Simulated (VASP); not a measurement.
# Si (Fd-3m) in VASP: a series of runs

Runs on Si. Level: LDA. Tasks: single point.

Program: VASP 6.6.1. These are calculated values, not measurements. Logs are shortened: lines on timing, memory, paths and dates and some standing lists are left out, and cuts for length are marked.

### 1 The cell of the first run

The structure is cubic, space group Fd-3m (No. 227). The conventional cell has a = 5.431 Å, b = 5.431 Å, c = 5.431 Å, α = 90.00°, β = 90.00°, γ = 90.00°. Si (site symmetry -43m) has 4 Si at 2.35 Å within 3.1 Å.

### 2 Single point, LDA

File INCAR:

```
PREC = Accurate ; ENCUT = 500
EDIFF = 1E-6 ; ISMEAR = 0
SIGMA = 0.1 ; LREAL = F
LASPH = T ; NELM = 120
ALGO = Normal ; ISIF = 2
LWAVE = F ; LCHARG = T
GGA = CA ; LELF = T
LVHAR = T ; NBANDS = 11
GGA_COMPAT = F
```

File KPOINTS:

```
Automatic mesh
0
Gamma
  6 6 6
```

File POSCAR:

```
Si
1.0
    0.0000000000      2.7154705000      2.7154705000
    2.7154705000      0.0000000000      2.7154705000
    2.7154705000      2.7154705000      0.0000000000
Si
2
Direct
    0.0000000000      0.0000000000      0.0000000000
    0.2500000000      0.2500000000      0.2500000000
```

Potentials or basis: VASP PAW LDA potentials, release 64 (Si).

Launch:

```
> cat potpaw_LDA.64/Si/POTCAR > POTCAR
> mpirun -np 1 vasp_std > vasp.out
```

OUTCAR:

```text
PREC = Accurate
   ENCUT = 500
   EDIFF = 1E-6
   ISMEAR = 0
   LREAL = F
   LASPH = T
   NELM = 120
   ISIF = 2
   GGA = CA

 ion  position               nearest neighbor table
   1  0.000  0.000  0.000-   2 2.35   2 2.35   2 2.35   2 2.35
   2  0.250  0.250  0.250-   1 2.35   1 2.35   1 2.35   1 2.35

  LATTYP: Found a face centered cubic cell.
 ALAT       =     5.4309410000

  Lattice vectors:

 A1 = (   0.0000000000,   2.7154705000,   2.7154705000)
 A2 = (   2.7154705000,   0.0000000000,   2.7154705000)
 A3 = (   2.7154705000,   2.7154705000,   0.0000000000)

Analysis of symmetry for initial positions (statically):
=====================================================================
 Subroutine PRICEL returns:
 Original cell was already a primitive cell.

 Routine SETGRP: Setting up the symmetry group for a
 face centered cubic supercell.

 Subroutine GETGRP returns: Found 48 space group operations
 (whereof 24 operations were pure point group operations)
 out of a pool of 48 trial point group operations.

The static configuration has the point symmetry T_d .
 The point group associated with its full space group is O_h .

Analysis of symmetry for dynamics (positions and initial velocities):
=====================================================================
 Subroutine PRICEL returns:
 Original cell was already a primitive cell.

 Routine SETGRP: Setting up the symmetry group for a
 face centered cubic supercell.

 Subroutine GETGRP returns: Found 48 space group operations
 (whereof 24 operations were pure point group operations)
 out of a pool of 48 trial point group operations.

The dynamic configuration has the point symmetry T_d .
 The point group associated with its full space group is O_h .

 Subroutine INISYM returns: Found 48 space group operations
 (whereof 24 operations are pure point group operations),
 and found     1 'primitive' translations

----------------------------------------------------------------------------------------

                                     Primitive cell

  volume of cell :      40.0466

  direct lattice vectors                    reciprocal lattice vectors
     0.000000000  2.715470500  2.715470500    -0.184130154  0.184130154  0.184130154
     2.715470500  0.000000000  2.715470500     0.184130154 -0.184130154  0.184130154
     2.715470500  2.715470500  0.000000000     0.184130154  0.184130154 -0.184130154

  length of vectors
     3.840255209  3.840255209  3.840255209     0.318922781  0.318922781  0.318922781

[... 72 lines left out ...]
   LREAL  =      F    real-space projection
[... 7 lines left out ...]
   TEBEG  =    0.0;   TEEND  =   0.0 temperature during run
   PSTRESS=    0.0 pullay stress
   NELECT =       8.0000    total number of electrons
   NUPDOWN=      -1.0000    fix difference up-down
   EMIN   =  10.00;   EMAX   =-10.00  energy-range for DOS
   EFERMI =   0.00;   METHOD = LEGACY
   ISMEAR =     0;   SIGMA  =   0.10  broadening in eV -4-tet -1-fermi 0-gaus
   EFERMI_NEDOS =   21; number of points for ismear=-14 and -15
   IALGO  =     38    algorithm
   IMIX   =      4    mixing-type and parameters
     AMIX     =   0.40;   BMIX     =  1.00
     AMIX_MAG =   1.60;   BMIX_MAG =  1.00
  volume/ion in A,a.u.               =      20.02       135.12
  Fermi-wavevector in a.u.,A,eV,Ry     =   0.957010  1.808486 12.461139  0.915868
  Thomas-Fermi vector in A             =   2.085989
   LORBIT       =      0    0 simple, 1 ext, 2 COOP (PROOUT), +10 PAW based schemes
   GGA     = CA    functional components
   LHFCALC =     F    Hartree Fock is set to
   AEXX    =    0.0000 exact exchange contribution
   IVDW    =     0    specifies the selected vdW correction
   LEPSILON=     F    determine dielectric tensor
   LRPA    =     F    only Hartree local field effects (RPA)
 non-spin polarized calculation
 Gauss-broadening in eV      SIGMA  =   0.10
  energy-cutoff  :      500.00
  volume of cell :       40.05
 maximum number of plane-waves:      1034
   NGX = 13   NGY = 13   NGZ = 13

 number of electron       8.0000001 magnetization

 Free energy of the ion-electron system (eV)
  ---------------------------------------------------
  ext. energy  EPLUGINS =         0.00000000
  ---------------------------------------------------
  free energy    TOTEN  =       -11.89117888 eV

  energy without entropy =      -11.89117857  energy(sigma->0) =      -11.89117873

 E-fermi :   6.0695     XC(G=0):  -9.6023

 val. band max:        5.7770693738   @ k =   0.0000   0.0000   0.0000
 cond. band min:       6.3754423946   @ k =   0.5000   0.5000   0.0000
 fundamental gap:      0.5983730207
 Fermi energy:         6.0695044520

 k-point     1 :       0.0000    0.0000    0.0000
  band No.  band energies     occupation
      1      -6.1816      2.00000
      2       5.7771      1.99996
      3       5.7771      1.99996
      4       5.7771      1.99996
      5       8.2971      0.00000
      6       8.2971      0.00000
      7       8.2971      0.00000
      8       8.9843      0.00000
      9      13.4473      0.00000
     10      13.5002      0.00000
     11      13.5002      0.00000
[... 197 lines left out ...]
 k-point    16 :      -0.3333    0.5000    0.1667
  band No.  band energies     occupation
      1      -1.9151      2.00000
      2      -1.9151      2.00000
      3       2.1067      2.00000
      4       2.1067      2.00000
      5       8.4339      0.00000
      6       8.4339      0.00000
      7      12.4518      0.00000
      8      12.4518      0.00000
      9      16.2508      0.00000
     10      16.2508      0.00000
     11      18.6294      0.00000

------------------------ aborting loop because EDIFF is reached ----------------------------------------

  FORCE on cell =-STRESS in cart. coord.  units (eV):
  Direction    XX          YY          ZZ          XY          YZ          ZX
  --------------------------------------------------------------------------------------
  -------------------------------------------------------------------------------------
  Total       -0.3478249     -0.3478249     -0.3478249     -0.0000000     -0.0000000     -0.0000000
  in kB      -13.9157316    -13.9157316    -13.9157316     -0.0000000     -0.0000000     -0.0000000
  external PRESSURE =     -13.9157316 kB  Pullay stress =       0.0000000 kB

 VOLUME and BASIS-vectors are now :
 -----------------------------------------------------------------------------
  energy-cutoff  :      500.00
  volume of cell :       40.05
      direct lattice vectors                 reciprocal lattice vectors
     0.000000000  2.715470500  2.715470500    -0.184130154  0.184130154  0.184130154
     2.715470500  0.000000000  2.715470500     0.184130154 -0.184130154  0.184130154
     2.715470500  2.715470500  0.000000000     0.184130154  0.184130154 -0.184130154

 POSITION                                       TOTAL-FORCE (eV/Angst)
 -----------------------------------------------------------------------------------
      0.00000      0.00000      0.00000         0.000000      0.000000      0.000000
      1.35774      1.35774      1.35774        -0.000000     -0.000000     -0.000000
 -----------------------------------------------------------------------------------
    total drift:                                0.000000      0.000000     -0.000000

  FREE ENERGIE OF THE ION-ELECTRON SYSTEM (eV)
  ---------------------------------------------------
  free  energy   TOTEN  =       -11.8911788834 eV

  energy  without entropy=      -11.8911785725  energy(sigma->0) =      -11.89117873
```

OSZICAR:

```text
N       E                     dE             d eps       ncg     rms          rms(c)
DAV:   1     0.556179577168E+01    0.55618E+01   -0.31223E+03   352   0.541E+02
DAV:   2    -0.116287828351E+02   -0.17191E+02   -0.16516E+02   450   0.840E+01
DAV:   3    -0.121537092668E+02   -0.52493E+00   -0.52354E+00   465   0.127E+01
DAV:   4    -0.121578669727E+02   -0.41577E-02   -0.41562E-02   417   0.138E+00
DAV:   5    -0.121579101213E+02   -0.43149E-04   -0.43149E-04   453   0.129E-01    0.502E+00
DAV:   6    -0.119749418078E+02    0.18297E+00   -0.10295E-01   408   0.128E+00    0.300E+00
DAV:   7    -0.118909702769E+02    0.83972E-01   -0.18554E-01   403   0.177E+00    0.226E-01
DAV:   8    -0.118911954147E+02   -0.22514E-03   -0.78323E-03   388   0.485E-01    0.814E-02
DAV:   9    -0.118911736169E+02    0.21798E-04   -0.20301E-04   461   0.775E-02    0.626E-02
DAV:  10    -0.118911791033E+02   -0.54865E-05   -0.15042E-05   391   0.227E-02    0.258E-02
DAV:  11    -0.118911788834E+02    0.21992E-06   -0.99660E-07   270   0.520E-03
   1 F= -.11891179E+02 E0= -.11891179E+02  d E =-.310961E-06
```

Wall time 6.2 s (1 thread of Intel Xeon 8481C, shared host); peak memory 0.13 GiB.

Results:

| Property | Result |
| --- | --- |
| Free energy | -11.8912 eV |
| Pressure | -1.4 GPa |
| Band gap on the k mesh | 0.60 eV (least direct gap 2.52 eV) |

Levels at points of the mesh, in eV from the valence-band top:
```tsv
k point	band 1	band 2	band 3	band 4	band 5	band 6	band 7	band 8	band 9
(0.00, 0.00, 0.00)	-11.96	0.00	0.00	0.00	2.52	2.52	2.52	3.21	7.67
(0.50, 0.00, 0.00)	-9.62	-6.99	-1.20	-1.20	1.43	3.29	3.29	7.51	10.51
(0.50, 0.50, 0.00)	-7.81	-7.81	-2.85	-2.85	0.60	0.60	9.97	9.97	10.92
```

A k mesh can miss the band edges. Expect the measured gap to be larger: semilocal functionals such as LDA lack the derivative discontinuity.

### 3 Single point, LDA

This run uses another cell than the first one, of 19.70 Å³/atom.

File INCAR:

```
PREC = Accurate
ENCUT = 500
EDIFF = 1E-6
ISMEAR = 0
SIGMA = 0.02
LREAL = F
LASPH = T
NELM = 120
ALGO = Normal
ISIF = 2
LWAVE = F
LCHARG = T
LELF = T
LVHAR = T
NBANDS = 11
GGA_COMPAT = F
```

File KPOINTS:

```
regular mesh
0
Gamma
  10 10 10
```

File POSCAR:

```
Si
1.0
    0.0000000000      2.7009737922      2.7009737922
    2.7009737922      0.0000000000      2.7009737922
    2.7009737922      2.7009737922      0.0000000000
Si
2
Direct
    0.0000000000      0.0000000000      0.0000000000
    0.2500000000      0.2500000000      0.2500000000
```

Potentials or basis: VASP PAW LDA potentials, release 64 (Si).

Launch:

```
> cat potpaw_LDA.64/Si/POTCAR > POTCAR
> mpirun -np 1 vasp_std > vasp.out
```

OUTCAR:

```text
PREC = Accurate
   ENCUT = 500
   EDIFF = 1E-6
   ISMEAR = 0
   LREAL = F
   LASPH = T
   NELM = 120
   ISIF = 2

 ion  position               nearest neighbor table
   1  0.000  0.000  0.000-   2 2.34   2 2.34   2 2.34   2 2.34
   2  0.250  0.250  0.250-   1 2.34   1 2.34   1 2.34   1 2.34

  LATTYP: Found a face centered cubic cell.
 ALAT       =     5.4019475844

  Lattice vectors:

[... 521 lines left out ...]
     11      18.0320      0.00000

 [... further k-points ...]

------------------------ aborting loop because EDIFF is reached ----------------------------------------

  FORCE on cell =-STRESS in cart. coord.  units (eV):
  Direction    XX          YY          ZZ          XY          YZ          ZX
  --------------------------------------------------------------------------------------
  -------------------------------------------------------------------------------------
  Total        0.0115714      0.0115714      0.0115714      0.0000000     -0.0000000      0.0000000
  in kB        0.4704429      0.4704429      0.4704429      0.0000000     -0.0000000      0.0000000
  external PRESSURE =       0.4704429 kB  Pullay stress =       0.0000000 kB

 VOLUME and BASIS-vectors are now :
 -----------------------------------------------------------------------------
  energy-cutoff  :      500.00
  volume of cell :       39.41
      direct lattice vectors                 reciprocal lattice vectors
     0.000000000  2.700973792  2.700973792    -0.185118420  0.185118420  0.185118420
     2.700973792  0.000000000  2.700973792     0.185118420 -0.185118420  0.185118420
     2.700973792  2.700973792  0.000000000     0.185118420  0.185118420 -0.185118420

 POSITION                                       TOTAL-FORCE (eV/Angst)
 -----------------------------------------------------------------------------------
      0.00000      0.00000      0.00000        -0.000000     -0.000000     -0.000000
      1.35049      1.35049      1.35049         0.000000      0.000000      0.000000
 -----------------------------------------------------------------------------------
    total drift:                                0.000000      0.000000     -0.000000

  FREE ENERGIE OF THE ION-ELECTRON SYSTEM (eV)
  ---------------------------------------------------
  free  energy   TOTEN  =       -11.9190444038 eV

  energy  without entropy=      -11.9190444038  energy(sigma->0) =      -11.91904440
```

OSZICAR:

```text
N       E                     dE             d eps       ncg     rms          rms(c)
DAV:   1     0.548527828703E+01    0.54853E+01   -0.30871E+03  1034   0.543E+02
DAV:   2    -0.116134124256E+02   -0.17099E+02   -0.16047E+02  1393   0.815E+01
DAV:   3    -0.121860748132E+02   -0.57266E+00   -0.57087E+00  1369   0.131E+01
DAV:   4    -0.121907444968E+02   -0.46697E-02   -0.46690E-02  1250   0.144E+00
DAV:   5    -0.121907903166E+02   -0.45820E-04   -0.45819E-04  1317   0.134E-01    0.511E+00
DAV:   6    -0.120034278903E+02    0.18736E+00   -0.10964E-01  1180   0.131E+00    0.306E+00
DAV:   7    -0.119188888259E+02    0.84539E-01   -0.19328E-01  1180   0.179E+00    0.243E-01
DAV:   8    -0.119190637800E+02   -0.17495E-03   -0.80540E-03  1184   0.491E-01    0.831E-02
DAV:   9    -0.119190395295E+02    0.24250E-04   -0.21435E-04  1259   0.787E-02    0.631E-02
DAV:  10    -0.119190445724E+02   -0.50429E-05   -0.15963E-05  1224   0.233E-02    0.273E-02
DAV:  11    -0.119190444038E+02    0.16866E-06   -0.93338E-07   787   0.515E-03
   1 F= -.11919044E+02 E0= -.11919044E+02  d E =-.650371E-33
```

Run time: 12 s. Hardware: 1 thread of Intel Xeon 8481C, shared host; peak memory 0.14 GiB.

What came out:

* Free energy: -11.9190 eV
* Pressure: 0.0 GPa
* Band gap on the k mesh: 0.45 eV (least direct gap 2.53 eV)

Levels at points of the mesh, in eV from the valence-band top:
```tsv
k point	band 1	band 2	band 3	band 4	band 5	band 6	band 7	band 8
(0.00, 0.00, 0.00)	-12.07	0.00	0.00	0.00	2.53	2.53	2.53	3.39
(0.50, 0.00, 0.00)	-9.69	-7.07	-1.21	-1.21	1.49	3.29	3.29	7.54
(0.50, 0.50, 0.00)	-7.87	-7.87	-2.89	-2.89	0.57	0.57	10.11	10.11
```
